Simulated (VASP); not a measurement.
# BN (P6_3/mmc) in VASP: a series of runs

BN is run at these levels: r2SCAN; tasks: elastic constants.

Program: VASP 6.6.1. These are calculated values, not measurements. Logs are shortened: lines on timing, memory, paths and dates and some standing lists are left out, and cuts for length are marked.

### 1 The cell of the first run

The structure is hexagonal, space group P6_3/mmc (No. 194). Conventional cell: a = 2.487 Å, b = 2.487 Å, c = 5.980 Å, α = 90.00°, β = 90.00°, γ = 120.00°. Within 1.9 Å of B (site symmetry -6m2) lie 3 N at 1.44 Å. Within 1.9 Å of N (site symmetry -6m2) lie 3 B at 1.44 Å.

### 2 Elastic constants, r2SCAN

INCAR

```
  ALGO = Normal
  EDIFF = 1E-8
  ENCUT = 660
  GGA_COMPAT = F
  IBRION = 6
  ISIF = 3
  ISMEAR = 0
  KPAR = 4
  LASPH = T
  LCHARG = T
  LMIXTAU = T
  LREAL = F
  LWAVE = F
  METAGGA = R2SCAN
  NELM = 120
  NFREE = 2
  NSW = 1
  POTIM = 0.015
  PREC = Accurate
  SIGMA = 0.01
```

KPOINTS

```
k-points
0
Gamma
  10 10 4
```

POSCAR

```
BN
1.0
    2.4874549356      0.0000000000      0.0000000000
   -1.2437274678      2.1541991650      0.0000000000
    0.0000000000      0.0000000000      5.9797150370
B N
2 2
Direct
    0.3333333333      0.6666666667      0.2500000000
    0.6666666667      0.3333333333      0.7500000000
    0.3333333333      0.6666666667      0.7500000000
    0.6666666667      0.3333333333      0.2500000000
```

Potentials or basis: VASP PAW PBE potentials, release 64 (B, N).

Started as:

```console
$ cat potpaw_PBE.64/B/POTCAR potpaw_PBE.64/N/POTCAR > POTCAR
$ mpirun -np 4 vasp_std > vasp.out
```

OUTCAR:

```text
EDIFF = 1E-8
   ENCUT = 660
   IBRION = 6
   ISIF = 3
   ISMEAR = 0
   LASPH = T
   LREAL = F
   METAGGA = R2SCAN
   NELM = 120
   NFREE = 2
   NSW = 1
   POTIM = 0.015
   PREC = Accurate

 ion  position               nearest neighbor table
   1  0.333  0.667  0.250-   4 1.44   4 1.44   4 1.44
   2  0.667  0.333  0.750-   3 1.44   3 1.44   3 1.44
   3  0.333  0.667  0.750-   2 1.44   2 1.44   2 1.44
   4  0.667  0.333  0.250-   1 1.44   1 1.44   1 1.44

  LATTYP: Found a hexagonal cell.
 ALAT       =     2.4874549356
 C/A-ratio  =     2.4039490933

  Lattice vectors:

 A1 = (   2.4874549356,   0.0000000000,   0.0000000000)
 A2 = (  -1.2437274678,   2.1541991650,   0.0000000000)
 A3 = (   0.0000000000,   0.0000000000,   5.9797150370)

Analysis of symmetry for initial positions (statically):
=====================================================================
 Subroutine PRICEL returns:
 Original cell was already a primitive cell.

 Routine SETGRP: Setting up the symmetry group for a
 hexagonal supercell.

 Subroutine GETGRP returns: Found 24 space group operations
 (whereof 12 operations were pure point group operations)
 out of a pool of 24 trial point group operations.

The static configuration has the point symmetry D_3d.
 The point group associated with its full space group is D_6h.

Analysis of symmetry for dynamics (positions and initial velocities):
=====================================================================
 Subroutine PRICEL returns:
 Original cell was already a primitive cell.

 Routine SETGRP: Setting up the symmetry group for a
 hexagonal supercell.

 Subroutine GETGRP returns: Found 24 space group operations
 (whereof 12 operations were pure point group operations)
 out of a pool of 24 trial point group operations.

The dynamic configuration has the point symmetry D_3d.
 The point group associated with its full space group is D_6h.

 Subroutine INISYM returns: Found 24 space group operations
 (whereof 12 operations are pure point group operations),
 and found     1 'primitive' translations

----------------------------------------------------------------------------------------

                                     Primitive cell

  volume of cell :      32.0421

  direct lattice vectors                    reciprocal lattice vectors
     2.487454936  0.000000000  0.000000000     0.402017333  0.232104816  0.000000000
    -1.243727468  2.154199165  0.000000000     0.000000000  0.464209631  0.000000000
     0.000000000  0.000000000  5.979715037     0.000000000  0.000000000  0.167232049

  length of vectors
     2.487454936  2.487454936  5.979715037     0.464209631  0.464209631  0.167232049

  position of ions in fractional coordinates (direct lattice)
     0.333333333  0.666666667  0.250000000
     0.666666667  0.333333333  0.750000000
     0.333333333  0.666666667  0.750000000
     0.666666667  0.333333333  0.250000000

  ion indices of the primitive-cell ions
   primitive index   ion index
                 1           1
                 2           2
                 3           3
                 4           4

----------------------------------------------------------------------------------------

 KPOINTS: k-points

Automatic generation of k-mesh.
 Grid dimensions read from file:
 generate k-points for:   10   10    4

[... 121 lines left out ...]
  Total        1.5741616      1.5741616      1.3645620      0.0000000      0.0000000      0.0000000
  in kB       78.7115260     78.7115260     68.2310895      0.0000000      0.0000000      0.0000000
  external PRESSURE =      75.2180471 kB  Pullay stress =       0.0000000 kB
[... 95 lines left out ...]
  FREE ENERGIE OF THE ION-ELECTRON SYSTEM (eV)
  ---------------------------------------------------
  free  energy   TOTEN  =       -38.4623027087 eV

  energy  without entropy=      -38.4623027087  energy(sigma->0) =      -38.46230271

[... ionic steps 4 to 18 ...]

--------------------------------------- Ionic step       19  -------------------------------------------

 number of electron      15.9999998 magnetization

------------------------ aborting loop because EDIFF is reached ----------------------------------------
[... 71 lines left out ...]
--------------------------------------- Ionic step       21  -------------------------------------------

 number of electron      15.9999998 magnetization

 Free energy of the ion-electron system (eV)
  ---------------------------------------------------
  ext. energy  EPLUGINS =         0.00000000
  ---------------------------------------------------
  free energy    TOTEN  =       -38.50959704 eV

  energy without entropy =      -38.50959704  energy(sigma->0) =      -38.50959704

 E-fermi :   3.1662     XC(G=0): -11.4912

 val. band max:        3.0875799513   @ k =   0.3000   0.3000   0.0000
 cond. band min:       7.8430857335   @ k =   0.5000   0.0000   0.0000
 fundamental gap:      4.7555057822
 Fermi energy:         3.1661911463

 k-point     1 :       0.0000    0.0000    0.0000
  band No.  band energies     occupation
      1     -16.0648      2.00000
      2     -15.4495      2.00000
      3      -3.9964      2.00000
      4      -0.5044      2.00000
      5       1.6623      2.00000
      6       1.6623      2.00000
      7       1.7657      2.00000
      8       1.7657      2.00000
      9       9.6127      0.00000
     10      15.3846      0.00000
     11      15.3846      0.00000
     12      15.6074      0.00000
[... 331 lines left out ...]
 k-point    24 :       0.4000    0.1000    0.2500
  band No.  band energies     occupation
      1     -12.6446      2.00000
      2     -12.4825      2.00000
      3      -6.0202      2.00000
      4      -5.8989      2.00000
      5      -1.8585      2.00000
      6      -1.7299      2.00000
      7       1.2901      2.00000
      8       2.6318      2.00000
      9       8.2595      0.00000
     10       9.6551      0.00000
     11      14.5595      0.00000
     12      14.7098      0.00000

 [... further k-points ...]

------------------------ aborting loop because EDIFF is reached ----------------------------------------

  FORCE on cell =-STRESS in cart. coord.  units (eV):
  Direction    XX          YY          ZZ          XY          YZ          ZX
  --------------------------------------------------------------------------------------
  -------------------------------------------------------------------------------------
  Total        1.5734283      1.5734283      1.3614865      0.0000000      0.0000000      0.0000000
  in kB       78.6748619     78.6748619     68.0773072      0.0000000      0.0000000      0.0000000
  external PRESSURE =      75.1423437 kB  Pullay stress =       0.0000000 kB
[... 19 lines left out ...]
  FREE ENERGIE OF THE ION-ELECTRON SYSTEM (eV)
  ---------------------------------------------------
  free  energy   TOTEN  =       -38.5095970366 eV

  energy  without entropy=      -38.5095970366  energy(sigma->0) =      -38.50959704

 INTERNAL STRAIN TENSORS FROM STRAINED CELLS
 ============================================

 INTERNAL STRAIN TENSOR FOR ION    1 for displacements in x,y,z  (eV/Angst):
          X           Y           Z          XY          YZ          ZX
  --------------------------------------------------------------------------------
  x     0.00000     0.00000    -0.00000   -13.28694     0.00000    -0.00000
  y   -13.32942    13.37907     0.00000    -0.00002    -0.00001     0.00001
  z     0.00000    -0.00000     0.00000     0.00000     0.00054     0.00000

 INTERNAL STRAIN TENSORS FROM DISPLACED ATOMS
 ============================================

 INTERNAL STRAIN TENSOR FOR ION    1 for displacements in x,y,z  (eV/Angst):
          X           Y           Z          XY          YZ          ZX
  --------------------------------------------------------------------------------
  x     0.00000     0.00000     0.00000   -13.30112     0.00000     0.00000
  y   -13.30112    13.30112    -0.00000    -0.00000     0.00000     0.00000
  z     0.00000    -0.00000    -0.00000     0.00000     0.00000     0.00000

 INTERNAL STRAIN TENSOR FOR ION    4 for displacements in x,y,z  (eV/Angst):
          X           Y           Z          XY          YZ          ZX
  --------------------------------------------------------------------------------
  x     0.00000    -0.00000     0.00000    13.81784     0.00000     0.00000
  y    13.81784   -13.81784     0.00000     0.00000     0.00000     0.00000
  z     0.00000     0.00000     0.00000     0.00000     0.00000     0.00000

 Eigenvectors and eigenvalues of the dynamical matrix
 ----------------------------------------------------

   1 f  =   41.811634 THz   262.710247 2PiTHz 1394.686000 cm-1   172.918948 meV
             X         Y         Z           dx          dy          dz
     -0.000000  1.436133  1.494929    -0.000050    0.530067   -0.000000
      1.243727  0.718066  4.484786     0.000050   -0.530067   -0.000000
     -0.000000  1.436133  4.484786    -0.000044    0.468005   -0.000000
      1.243727  0.718066  1.494929     0.000044   -0.468005   -0.000000
[... 71 lines left out ...]
  12 f/i=    0.002957 THz     0.018579 2PiTHz    0.098631 cm-1     0.012229 meV
             X         Y         Z           dx          dy          dz
     -0.000000  1.436133  1.494929     0.000000   -0.000000    0.466825
      1.243727  0.718066  4.484786     0.000000   -0.000000    0.466825
     -0.000000  1.436133  4.484786     0.000000   -0.000000    0.531107
      1.243727  0.718066  1.494929     0.000000   -0.000000    0.531107

--------------------------------------------------------------------------------------------------------

 ELASTIC MODULI CONTR FROM IONIC RELAXATION (kBar)
 Direction    XX          YY          ZZ          XY          YZ          ZX
 --------------------------------------------------------------------------------
 XX        -454.1253    454.1253     -0.0000      0.0000      0.0000      0.0000
 YY         454.1253   -454.1253      0.0000     -0.0000      0.0000      0.0000
 ZZ          -0.0000      0.0000     -0.0000      0.0000      0.0000      0.0000
 XY           0.0000     -0.0000      0.0000   -454.1253      0.0000      0.0000
 YZ           0.0000      0.0000      0.0000      0.0000      0.0000      0.0000
 ZX           0.0000      0.0000      0.0000      0.0000      0.0000      0.0000
 --------------------------------------------------------------------------------

 TOTAL ELASTIC MODULI (kBar)
 Direction    XX          YY          ZZ          XY          YZ          ZX
 --------------------------------------------------------------------------------
 XX       10373.3648   2371.3801     45.7074      0.0000      0.0000      0.0000
 YY        2371.3801  10373.3648     45.7074     -0.0000      0.0000      0.0000
 ZZ          45.7074     45.7074    808.2775     -0.0000      0.0000      0.0000
 XY           0.0000     -0.0000     -0.0000   4000.9923      0.0000      0.0000
 YZ          -0.0000      0.0000      0.0000      0.0000    129.5105      0.0000
 ZX           0.0000      0.0000      0.0000      0.0000      0.0000    129.5138
 --------------------------------------------------------------------------------
```

It took 12 min on 4 MPI ranks of Intel Xeon Platinum 8488C (Sapphire Rapids), shared host; peak memory 0.29 GiB.

What came out:

* Voigt bulk modulus: 302 GPa
* Highest phonon frequency at Γ, LO-TO splitting left out: 1395 cm⁻¹

Phonon frequencies in cm⁻¹ (negative: imaginary):
```
              q point                                  frequencies
(0.000, 0.000, 0.000)  0 0 0 80 80 208 725 823 1393 1393 1395 1395
```

Elastic tensor in Voigt notation (GPa, in the Cartesian axes of the cell as first typed):
```
1045  245   12    0    0    0
 245 1045   12    0    0    0
  12   12   88    0    0    0
   0    0    0   13    0    0
   0    0    0    0   13    0
   0    0    0    0    0  400
```

Clamped-ion elastic tensor (GPa):
```
1091  200   12    0    0    0
 200 1091   12    0    0    0
  12   12   88    0    0    0
   0    0    0   13    0    0
   0    0    0    0   13    0
   0    0    0    0    0  446
```

Pressure term: the pressures along x, y and z are 7.9, 7.9 and 6.8 GPa, from the first "in kB" line of OUTCAR. With IBRION = 6, VASP's tables follow a convention in which the nine constants of the upper-left block (C11, C12, …, C33) lack the cell's pressure, while stability, moduli and sound speeds follow from the slopes of stress against strain, which include it. So each of those nine had the mean of the pressures along its two axes added, and the others, such as C44, are unchanged. For a stress that isn't hydrostatic this is approximate, and the constants may still be off by about 1 GPa. That makes C11 1045 GPa in place of 1037, and the Voigt bulk modulus 302 GPa in place of 294. The table in the OUTCAR excerpt is as VASP printed it.

Caveat: the cell is under stress, which shifts elastic constants; the PAW data sets were made with another functional, which shifts forces and pressure a little.

(Part 1 of 2 ends here.)
